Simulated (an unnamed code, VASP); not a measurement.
Bi3F in VASP and in the unnamed code

File INCAR:

```
SYSTEM = Bi3F
PREC = Accurate
ENCUT = 600
EDIFF = 1E-7
ISMEAR = 0
SIGMA = 0.1
LREAL = .FALSE.
LASPH = .TRUE.
NELM = 120
ALGO = Normal
ISIF = 3
LWAVE = .FALSE.
LCHARG = .FALSE.
GGA = PE
IBRION = 2
NSW = 90
EDIFFG = -0.04
GGA_COMPAT = .FALSE.
NELMIN = 4
```

The input KPOINTS:

```
Automatic mesh
0
G
  4 4 4
  0 0 0
```

Contents of POSCAR:

```
Bi3F
1.0
    0.0000000000      3.8880775605      3.8880775605
    3.8880775605      0.0000000000      3.8880775605
    3.8880775605      3.8880775605      0.0000000000
Bi F
3 1
Direct
    0.5000000000      0.5000000000      0.5000000000
    0.2500000000      0.2500000000      0.2500000000
    0.7500000000      0.7500000000      0.7500000000
    0.0000000000      0.0000000000      0.0000000000
```

Input for the unnamed code:

```yaml
crystal:
  lattice:
    - [0.0, 3.8880775605, 3.8880775605]
    - [3.8880775605, 0.0, 3.8880775605]
    - [3.8880775605, 3.8880775605, 0.0]
  atoms:
    - { symbol: Bi, position: [0.5, 0.5, 0.5] }
    - { symbol: Bi, position: [0.25, 0.25, 0.25] }
    - { symbol: Bi, position: [0.75, 0.75, 0.75] }
    - { symbol: F, position: [0.0, 0.0, 0.0] }
basis:
  ecutwfc: 420
kpoints:
  mp_grid: { grid: [4, 4, 4] }
hamiltonian:
  xc: pbe
scf:
  occupations: { method: gaussian, width: 0.1 }
  lower_state_search: "off"
output:
  forces: true
  stress: true
  eigenvalues: true
relax:
  adjacent_minimum: "off"
  f_tol: 0.04
  max_steps: 70
  cell: { stress_tol: 0.4 }
```

Alike in both runs: task relaxation of cell and atoms; functional PBE; k mesh 4 × 4 × 4; occupations gaussian, width 0.1 eV; no spin polarisation.

```csv
,VASP,unnamed code
version,VASP 6.6.1,unnamed code
potentials or method,"VASP PAW PBE potentials, release 64 (Bi_d, F), cutoff 600 eV","scalar-relativistic, plane waves, PAW"
valence electrons in the cell,52,52
```

The unnamed code gave:

```
gap on the k mesh at the Fermi level, each at its own relaxed structure (eV) : none
relaxed volume (Å³/atom)                                                     : 26.50
relaxed cell length with the largest relative difference (Å)                 : 5.312
```

Task: What did VASP give for the same quantities?

Result: gap on the k mesh at the Fermi level, each at its own relaxed structure (eV): none; relaxed volume (Å³/atom): 26.38; relaxed cell length with the largest relative difference (Å): 5.304.

A gap of «none» marks a metal or a gap that the smearing closes.

Neither program's run includes spin-orbit coupling.

How long it took:

|  | VASP | unnamed code |
| --- | --- | --- |
| wall time | not given | 5.7 s |
| run on | 1 core | 1 thread |
| processor | Intel Xeon 6975P-C (Granite Rapids) | Intel Xeon 6975P-C (Granite Rapids) |
| launch command | `mpirun -np 1 vasp_std > vasp.out` | `dft run input.yaml --threads 1 --pin off --max-ram 2560MiB --backend cpu --events-out ev --progress --plain --runs-dir out` |

Each run was timed once on a shared host, so it is rough. The unnamed code's time covers its whole relaxation, of 5 steps. The unnamed code was a development build. These times show the scale of the cost.
